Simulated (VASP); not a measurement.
# Li2O (Fm-3m) in VASP: single point with PBEsol

Aim: the single point of Li2O with PBEsol.

All numbers are computed with VASP 6.6.1; they aren't measurements. Logs are shortened: lines on timing, memory, paths and dates and some standing lists are left out, and cuts for length are marked.

## 1. The cell of the first run

Symmetry: Fm-3m, No. 225, cubic system. Conventional cell: a = 4.580 Å, b = 4.580 Å, c = 4.580 Å, α = 90.00°, β = 90.00°, γ = 90.00°. Li (site symmetry -43m) has 4 O at 1.98 Å and 6 Li at 2.29 Å within 2.6 Å. Within 2.6 Å of O (site symmetry m-3m) lie 8 Li at 1.98 Å.

## 2. Single point, PBEsol

File INCAR:

```
SYSTEM = Li2O
PREC = Accurate
ENCUT = 750
EDIFF = 1E-6
ISMEAR = -1
SIGMA = 0.05
LREAL = Auto
LASPH = .True.
NELM = 120
ALGO = Normal
ISIF = 2
LWAVE = .False.
LCHARG = .False.
GGA = PS
NBANDS = 246
GGA_COMPAT = .False.
```

File KPOINTS:

```
regular mesh
0
Gamma
  1 1 1
  0 0 0
```

File POSCAR:

```
Li2O
1.0
    9.1597740000      0.0000000000      0.0000000000
    0.0000000000      9.1597740000      0.0000000000
    0.0000000000      0.0000000000      9.1597740000
Li O
64 32
Direct
    0.3750000000      0.1250000000      0.1250000000
    0.3750000000      0.1250000000      0.6250000000
    0.3750000000      0.6250000000      0.1250000000
    0.3750000000      0.6250000000      0.6250000000
    0.8750000000      0.1250000000      0.1250000000
    0.8750000000      0.1250000000      0.6250000000
    0.8750000000      0.6250000000      0.1250000000
    0.8750000000      0.6250000000      0.6250000000
    0.1250000000      0.3750000000      0.1250000000
    0.1250000000      0.3750000000      0.6250000000
    0.1250000000      0.8750000000      0.1250000000
    0.1250000000      0.8750000000      0.6250000000
    0.6250000000      0.3750000000      0.1250000000
    0.6250000000      0.3750000000      0.6250000000
    0.6250000000      0.8750000000      0.1250000000
    0.6250000000      0.8750000000      0.6250000000
    0.1250000000      0.1250000000      0.3750000000
    0.1250000000      0.1250000000      0.8750000000
    0.1250000000      0.6250000000      0.3750000000
    0.1250000000      0.6250000000      0.8750000000
    0.6250000000      0.1250000000      0.3750000000
    0.6250000000      0.1250000000      0.8750000000
    0.6250000000      0.6250000000      0.3750000000
    0.6250000000      0.6250000000      0.8750000000
    0.1250000000      0.1250000000      0.1250000000
    0.1250000000      0.1250000000      0.6250000000
    0.1250000000      0.6250000000      0.1250000000
    0.1250000000      0.6250000000      0.6250000000
    0.6250000000      0.1250000000      0.1250000000
    0.6250000000      0.1250000000      0.6250000000
    0.6250000000      0.6250000000      0.1250000000
    0.6250000000      0.6250000000      0.6250000000
    0.3750000000      0.3750000000      0.3750000000
    0.3750000000      0.3750000000      0.8750000000
    0.3750000000      0.8750000000      0.3750000000
    0.3750000000      0.8750000000      0.8750000000
    0.8750000000      0.3750000000      0.3750000000
    0.8750000000      0.3750000000      0.8750000000
    0.8750000000      0.8750000000      0.3750000000
    0.8750000000      0.8750000000      0.8750000000
    0.3750000000      0.3750000000      0.1250000000
    0.3750000000      0.3750000000      0.6250000000
    0.3750000000      0.8750000000      0.1250000000
    0.3750000000      0.8750000000      0.6250000000
    0.8750000000      0.3750000000      0.1250000000
    0.8750000000      0.3750000000      0.6250000000
    0.8750000000      0.8750000000      0.1250000000
    0.8750000000      0.8750000000      0.6250000000
    0.3750000000      0.1250000000      0.3750000000
    0.3750000000      0.1250000000      0.8750000000
    0.3750000000      0.6250000000      0.3750000000
    0.3750000000      0.6250000000      0.8750000000
    0.8750000000      0.1250000000      0.3750000000
    0.8750000000      0.1250000000      0.8750000000
    0.8750000000      0.6250000000      0.3750000000
    0.8750000000      0.6250000000      0.8750000000
    0.1250000000      0.3750000000      0.3750000000
    0.1250000000      0.3750000000      0.8750000000
    0.1250000000      0.8750000000      0.3750000000
    0.1250000000      0.8750000000      0.8750000000
    0.6250000000      0.3750000000      0.3750000000
    0.6250000000      0.3750000000      0.8750000000
    0.6250000000      0.8750000000      0.3750000000
    0.6250000000      0.8750000000      0.8750000000
    0.0000000000      0.0000000000      0.0000000000
    0.0000000000      0.0000000000      0.5000000000
    0.0000000000      0.5000000000      0.0000000000
    0.0000000000      0.5000000000      0.5000000000
    0.5000000000      0.0000000000      0.0000000000
    0.5000000000      0.0000000000      0.5000000000
    0.5000000000      0.5000000000      0.0000000000
    0.5000000000      0.5000000000      0.5000000000
    0.2500000000      0.2500000000      0.0000000000
    0.2500000000      0.2500000000      0.5000000000
    0.2500000000      0.7500000000      0.0000000000
    0.2500000000      0.7500000000      0.5000000000
    0.7500000000      0.2500000000      0.0000000000
    0.7500000000      0.2500000000      0.5000000000
    0.7500000000      0.7500000000      0.0000000000
    0.7500000000      0.7500000000      0.5000000000
    0.2500000000      0.0000000000      0.2500000000
    0.2500000000      0.0000000000      0.7500000000
    0.2500000000      0.5000000000      0.2500000000
    0.2500000000      0.5000000000      0.7500000000
    0.7500000000      0.0000000000      0.2500000000
    0.7500000000      0.0000000000      0.7500000000
    0.7500000000      0.5000000000      0.2500000000
    0.7500000000      0.5000000000      0.7500000000
    0.0000000000      0.2500000000      0.2500000000
    0.0000000000      0.2500000000      0.7500000000
    0.0000000000      0.7500000000      0.2500000000
    0.0000000000      0.7500000000      0.7500000000
    0.5000000000      0.2500000000      0.2500000000
    0.5000000000      0.2500000000      0.7500000000
    0.5000000000      0.7500000000      0.2500000000
    0.5000000000      0.7500000000      0.7500000000
```

Potentials or basis: VASP PAW PBE potentials, release 64 (Li_sv, O).

Run with:

```console
cat potpaw_PBE.64/Li_sv/POTCAR potpaw_PBE.64/O/POTCAR > POTCAR
mpirun -np 1 vasp_gam > vasp.out
```

OUTCAR:

```text
SYSTEM = Li2O
   PREC = Accurate
   ENCUT = 750
   EDIFF = 1E-6
   ISMEAR = -1
   LREAL = Auto
   LASPH = .True.
   NELM = 120
   ISIF = 2
   GGA = PS

 ion  position               nearest neighbor table
   1  0.375  0.125  0.125-  69 1.98  73 1.98  81 1.98  93 1.98  49 2.29  50 2.29  25 2.29  29 2.29
                            41 2.29  43 2.29
   2  0.375  0.125  0.625-  70 1.98  74 1.98  82 1.98  94 1.98  49 2.29  50 2.29  26 2.29  30 2.29
                            42 2.29  44 2.29
   3  0.375  0.625  0.125-  71 1.98  75 1.98  83 1.98  95 1.98  51 2.29  52 2.29  27 2.29  31 2.29
                            41 2.29  43 2.29
   4  0.375  0.625  0.625-  72 1.98  76 1.98  84 1.98  96 1.98  51 2.29  52 2.29  28 2.29  32 2.29
                            42 2.29  44 2.29
   5  0.875  0.125  0.125-  65 1.98  77 1.98  85 1.98  89 1.98  53 2.29  54 2.29  25 2.29  29 2.29
                            45 2.29  47 2.29
   6  0.875  0.125  0.625-  66 1.98  78 1.98  86 1.98  90 1.98  53 2.29  54 2.29  26 2.29  30 2.29
                            46 2.29  48 2.29
   7  0.875  0.625  0.125-  67 1.98  79 1.98  87 1.98  91 1.98  55 2.29  56 2.29  27 2.29  31 2.29
                            45 2.29  47 2.29
   8  0.875  0.625  0.625-  68 1.98  80 1.98  88 1.98  92 1.98  55 2.29  56 2.29  28 2.29  32 2.29
                            46 2.29  48 2.29
   9  0.125  0.375  0.125-  67 1.98  73 1.98  83 1.98  89 1.98  57 2.29  58 2.29  25 2.29  27 2.29
[... 171 lines left out ...]
  95  0.500  0.750  0.250-   3 1.98  15 1.98  23 1.98  31 1.98  35 1.98  43 1.98  51 1.98  63 1.98

  96  0.500  0.750  0.750-   4 1.98  16 1.98  24 1.98  32 1.98  36 1.98  44 1.98  52 1.98  64 1.98

  LATTYP: Found a simple cubic cell.
 ALAT       =     9.1597740000

  Lattice vectors:

 A1 = (   9.1597740000,   0.0000000000,   0.0000000000)
 A2 = (   0.0000000000,   9.1597740000,   0.0000000000)
 A3 = (   0.0000000000,   0.0000000000,   9.1597740000)

Analysis of symmetry for initial positions (statically):
=====================================================================
 Subroutine PRICEL returns following result:

  LATTYP: Found a face centered cubic cell.
 ALAT       =     4.5798870000

  Lattice vectors:

 A1 = (   2.2899435000,  -2.2899435000,   0.0000000000)
 A2 = (   2.2899435000,   0.0000000000,   2.2899435000)
 A3 = (   0.0000000000,  -2.2899435000,   2.2899435000)

  32 primitive cells build up your supercell.

 Routine SETGRP: Setting up the symmetry group for a
 simple cubic supercell.

 Subroutine GETGRP returns: Found 48 space group operations
 (whereof 48 operations were pure point group operations)
 out of a pool of 48 trial point group operations.

The static configuration has the point symmetry O_h .

Analysis of symmetry for dynamics (positions and initial velocities):
=====================================================================
 Subroutine PRICEL returns following result:

  LATTYP: Found a face centered cubic cell.
 ALAT       =     4.5798870000

  Lattice vectors:

 A1 = (   2.2899435000,  -2.2899435000,   0.0000000000)
 A2 = (   2.2899435000,   0.0000000000,   2.2899435000)
 A3 = (   0.0000000000,  -2.2899435000,   2.2899435000)

  32 primitive cells build up your supercell.

[... 62 lines left out ...]
 Found      1 irreducible k-points:

 Following reciprocal coordinates:
            Coordinates               Weight
  0.000000  0.000000  0.000000      1.000000
   k-points           NKPTS =      1   k-points in BZ     NKDIM =      1   number of bands    NBANDS=    246
   number of dos      NEDOS =    301   number of ions     NIONS =     96
   total plane-waves  NPLWV = 592704
   dimension x,y,z NGX =    84 NGY =   84 NGZ =   84
   dimension x,y,z NGXF=   168 NGYF=  168 NGZF=  168
   ions per type =              64  32
   NGX,Y,Z   is equivalent  to a cutoff of  15.25, 15.25, 15.25 a.u.
   NGXF,Y,Z  is equivalent  to a cutoff of  30.49, 30.49, 30.49 a.u.
 SYSTEM =  Li2O
   PREC   = accura    normal or accurate (medium, high low for compatibility)
   ISTART =      0    job   : 0-new  1-cont  2-samecut
   ICHARG =      2    charge: 1-file 2-atom 10-const
   ISPIN  =      1    spin polarized calculation?
   LNONCOLLINEAR =      F non collinear calculations
   LSORBIT =      F    spin-orbit coupling
   LASPH  =      T    aspherical Exc in radial PAW
   ENCUT  =  750.0 eV  55.12 Ry    7.42 a.u.  20.45 20.45 20.45*2*pi/ulx,y,z
   NELM   =    120;   NELMIN=  2; NELMDL= -5     # of ELM steps
   EDIFF  = 0.1E-05   stopping-criterion for ELM
   LREAL  =      T    real-space projection
   EDIFFG = 0.1E-04   stopping-criterion for IOM
   NSW    =      0    number of steps for IOM
   IBRION =     -1    ionic relax: 0-MD 1-quasi-New 2-CG
   NFREE  =      0    steps in history (QN), initial steepest desc. (CG)
   ISIF   =      2    stress and relaxation
   ISYM   =      2    0-nonsym 1-usesym 2-fastsym
   POTIM  = 0.5000    time-step for ionic-motion
   TEBEG  =    0.0;   TEEND  =   0.0 temperature during run
   PSTRESS=    0.0 pullay stress
   NELECT =     384.0000    total number of electrons
   NUPDOWN=      -1.0000    fix difference up-down
   EMIN   =  10.00;   EMAX   =-10.00  energy-range for DOS
   EFERMI =   0.00;   METHOD = LEGACY
   ISMEAR =    -1;   SIGMA  =   0.05  broadening in eV -4-tet -1-fermi 0-gaus
   EFERMI_NEDOS =   21; number of points for ismear=-14 and -15
   IALGO  =     38    algorithm
   IMIX   =      4    mixing-type and parameters
     AMIX     =   0.40;   BMIX     =  1.00
     AMIX_MAG =   1.60;   BMIX_MAG =  1.00
  volume/ion in A,a.u.               =       8.01        54.02
  Fermi-wavevector in a.u.,A,eV,Ry     =   1.299074  2.454893 22.961092  1.687593
  Thomas-Fermi vector in A             =   2.430361
   LORBIT       =      0    0 simple, 1 ext, 2 COOP (PROOUT), +10 PAW based schemes
   GGA     = PS    functional components
   LHFCALC =     F    Hartree Fock is set to
   AEXX    =    0.0000 exact exchange contribution
   IVDW    =     0    specifies the selected vdW correction
   LEPSILON=     F    determine dielectric tensor
   LRPA    =     F    only Hartree local field effects (RPA)
 non-spin polarized calculation
  energy-cutoff  :      750.00
  volume of cell :      768.52
 maximum number of plane-waves:     17913
 NGX is ok and might be reduce to    84

 number of electron     384.0000116 magnetization

 Free energy of the ion-electron system (eV)
  ---------------------------------------------------
  ext. energy  EPLUGINS =         0.00000000
  ---------------------------------------------------
  free energy    TOTEN  =      -471.99682289 eV

  energy without entropy =     -471.99682289  energy(sigma->0) =     -471.99682289

 E-fermi :   2.7082     XC(G=0): -10.0304

 val. band max:        1.3673643024   @ k =   0.0000   0.0000   0.0000
 cond. band min:       6.2324245389   @ k =   0.0000   0.0000   0.0000
 fundamental gap:      4.8650602365
 Fermi energy:         2.7081705558

 k-point     1 :       0.0000    0.0000    0.0000
  band No.  band energies     occupation
      1     -40.8603      2.00000
      2     -40.7854      2.00000
      3     -40.7854      2.00000
      4     -40.7854      2.00000
      5     -40.7854      2.00000
      6     -40.7854      2.00000
[... 196 lines left out ...]
    203       8.4927      0.00000
    204       8.4927      0.00000
 [bands above 204 left out]

------------------------ aborting loop because EDIFF is reached ----------------------------------------

  FORCE on cell =-STRESS in cart. coord.  units (eV):
  Direction    XX          YY          ZZ          XY          YZ          ZX
  --------------------------------------------------------------------------------------
  -------------------------------------------------------------------------------------
  Total        1.2956145      1.2956145      1.2956145     -0.0000000     -0.0000000      0.0000000
  in kB        2.7010468      2.7010468      2.7010468     -0.0000000     -0.0000000      0.0000000
  external PRESSURE =       2.7010468 kB  Pullay stress =       0.0000000 kB

 VOLUME and BASIS-vectors are now :
 -----------------------------------------------------------------------------
  energy-cutoff  :      750.00
  volume of cell :      768.52
      direct lattice vectors                 reciprocal lattice vectors
     9.159774000  0.000000000  0.000000000     0.109172999  0.000000000  0.000000000
     0.000000000  9.159774000  0.000000000     0.000000000  0.109172999  0.000000000
     0.000000000  0.000000000  9.159774000     0.000000000  0.000000000  0.109172999

 POSITION                                       TOTAL-FORCE (eV/Angst)
 -----------------------------------------------------------------------------------
      3.43492      1.14497      1.14497        -0.000000      0.000000     -0.000000
      3.43492      1.14497      5.72486         0.000000      0.000000      0.000000
      3.43492      5.72486      1.14497        -0.000000      0.000000     -0.000000
      3.43492      5.72486      5.72486         0.000000      0.000000     -0.000000
      8.01480      1.14497      1.14497         0.000000      0.000000     -0.000000
      8.01480      1.14497      5.72486        -0.000000     -0.000000     -0.000000
[... 88 lines left out ...]
      4.57989      6.86983      2.28994         0.000000     -0.000000      0.000000
      4.57989      6.86983      6.86983         0.000000      0.000000      0.000000
 -----------------------------------------------------------------------------------
    total drift:                                0.000000     -0.000000      0.000000

  FREE ENERGIE OF THE ION-ELECTRON SYSTEM (eV)
  ---------------------------------------------------
  free  energy   TOTEN  =      -471.9968228912 eV

  energy  without entropy=     -471.9968228912  energy(sigma->0) =     -471.99682289
```

Run time: 14 min. Hardware: 1 thread of Oxide Virtual Turin-like, shared host; peak memory 1 GiB.

Results:

* Free energy: -471.9968 eV
* Pressure: 0.3 GPa
* Band gap on the k mesh: 4.87 eV

Levels at points of the mesh, in eV from the valence-band top:
| k point | band 189 | band 190 | band 191 | band 192 | band 193 | band 194 | band 195 | band 196 |
| --- | --- | --- | --- | --- | --- | --- | --- | --- |
| (0.00, 0.00, 0.00) | -0.47 | 0.00 | 0.00 | 0.00 | 4.87 | 4.87 | 4.87 | 5.34 |

Caveat: the k points lie up to 0.69 Å⁻¹ apart; the PAW data sets were made with another functional, which shifts forces and pressure a little; an odd mesh through Γ misses points on the zone boundary, where band edges can lie.
